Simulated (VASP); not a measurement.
Input of a VASP 6.6.1 run:

INCAR

```
PREC = Accurate
ENCUT = 520
EDIFF = 1E-6
ISMEAR = -1
SIGMA = 0.05
LREAL = False
LASPH = True
NELM = 80
ALGO = Normal
ISIF = 2
LWAVE = False
LCHARG = True
LELF = True
LVHAR = True
NBANDS = 31
```

KPOINTS

```
regular mesh
0
Gamma
  5 5 3
```

POSCAR

```
HPbNO4
1.0
    4.0730848822      0.1368380981      0.1727252693
    1.8906595179      3.6370480945      0.0866668832
    1.7331150643      1.1146371252      6.1993814708
H Pb N O
1 1 1 4
Direct
    0.9033082309      0.6810050468      0.6102697437
    0.1342558515      0.9481113249      0.8833628336
    0.2553153251      0.2829281435      0.3086312271
    0.8346762981      0.6563555380      0.7727247643
    0.3911809870      0.2031469206      0.1182105049
    0.3075805026      0.0225438114      0.4678276282
    0.0724128048      0.6217092148      0.3304732981
```

Potentials or basis: VASP PAW LDA potentials, release 64 (H, Pb_d, N, O).

Command:

```bash
$ cat potpaw_LDA.64/H/POTCAR potpaw_LDA.64/Pb_d/POTCAR potpaw_LDA.64/N/POTCAR potpaw_LDA.64/O/POTCAR > POTCAR
$ mpirun -np 1 vasp_std > vasp.out
```

(1) Predict the pressure.

(2) Estimate the largest force.

(3) Estimate the band gap on the k mesh.

Results:

(1) 1.4 GPa.

(2) 0.730 eV/Å.

(3) 2.45 eV (least direct gap 2.49 eV).

Caveat: the standard files for N, O and F lose accuracy on very short bonds; spin-orbit coupling is left out, which moves the levels of the heavy elements.

The LDA single point behind this (7 atoms in its input) took 55 s (wall time) on one MPI rank of Intel Xeon 6975P-C (Granite Rapids). The host was shared, so the time is rough.
